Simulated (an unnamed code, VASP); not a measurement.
# AgS in VASP and in the unnamed code

```xyz
2
Lattice="0.0000 2.7174 2.7174 2.7174 0.0000 2.7174 2.7174 2.7174 0.0000" Properties=species:S:1:pos:R:3 pbc="T T T"
Ag    0.0000    0.0000    0.0000
S     1.3587    1.3587    1.3587
```

Alike in both runs: task single point; functional PBE; k mesh 11 × 11 × 11; no spin polarisation.

|  | VASP | unnamed code |
| --- | --- | --- |
| version | VASP 6.6.1 | unnamed code |
| potentials or method | VASP PAW PBE potentials, release 64 (Ag, S), cutoff 500 eV | PAW plane waves |
| occupations | fermi-dirac, width 0.1 eV | fermi-dirac |
| valence electrons in the cell | 17 | 25 |

|  | VASP | unnamed code | unnamed code less VASP |
| --- | --- | --- | --- |
| pressure (GPa) | 11.9 | 12.1 | +0.19 |

VASP's potentials hold 17 valence electrons a cell and the unnamed code's 25, so a difference there can come from the potentials and not from the codes.
